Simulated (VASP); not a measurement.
## Ge: elastic constants with LDA

Crystal: Ge.

```
CELL_PARAMETERS angstrom
0.00000 2.73644 2.73644
2.73644 0.00000 2.73644
2.73644 2.73644 0.00000
ATOMIC_POSITIONS crystal
Ge 0.50000 0.50000 0.50000
Ge 0.75000 0.75000 0.75000
```

```
Program                   : VASP 6.6.1
Task                      : elastic constants
Functional                : LDA
Potentials or basis       : VASP PAW LDA potentials, release 64 (Ge_d)
Cutoff                    : 600 eV
k mesh                    : 14 × 14 × 14
Occupations               : fermi-dirac, width 0.1 eV
Spin                      : no spin polarisation
Dipole correction         : no
Ions in elastic constants : relaxed
Further INCAR settings    : ALGO = Normal; EDIFF = 1e-08; NBANDS = 21; IBRION = 6; POTIM = 0.015; NSW = 1; ISIF = 3
```

```
Elastic constants C11, C12, C44 : 155, 80, 69 GPa
Voigt bulk modulus              : 105 GPa
Highest phonon frequency at Γ   : 319 cm⁻¹
```

Phonon frequencies in cm⁻¹ (negative: imaginary):
| q point | frequencies |
| --- | --- |
| (0.000, 0.000, 0.000) | 0 0 0 319 319 319 |

Elastic tensor in Voigt notation (GPa, in the Cartesian axes of the cell as first typed):
```
155  80  80   0   0   0
 80 155  80   0   0   0
 80  80 155   0   0   0
  0   0   0  69   0   0
  0   0   0   0  69   0
  0   0   0   0   0  69
```

Clamped-ion elastic tensor (GPa):
```
155  80  80   0   0   0
 80 155  80   0   0   0
 80  80 155   0   0   0
  0   0   0 111   0   0
  0   0   0   0 111   0
  0   0   0   0   0 111
```

Wall time 96 min on 1 thread of Oxide Virtual Turin-like Processor, on a shared host, peak memory 0.99 GiB.

Note on the elastic constants: the cell is under a pressure of 7.3 GPa, the mean of the first three numbers on the first "in kB" line of OUTCAR. By the convention of its IBRION = 6 tables, VASP leaves the pressure out of the nine constants of the upper-left block (C11, C12, …, C33). The slopes of stress against strain, which give the moduli and decide stability, include it. So 7.3 GPa was added to those nine, and the others, such as C44, are unchanged. That makes C11 155 GPa in place of 148, and the Voigt bulk modulus 105 GPa in place of 98.

Caveat: the cell is under stress, which shifts elastic constants.
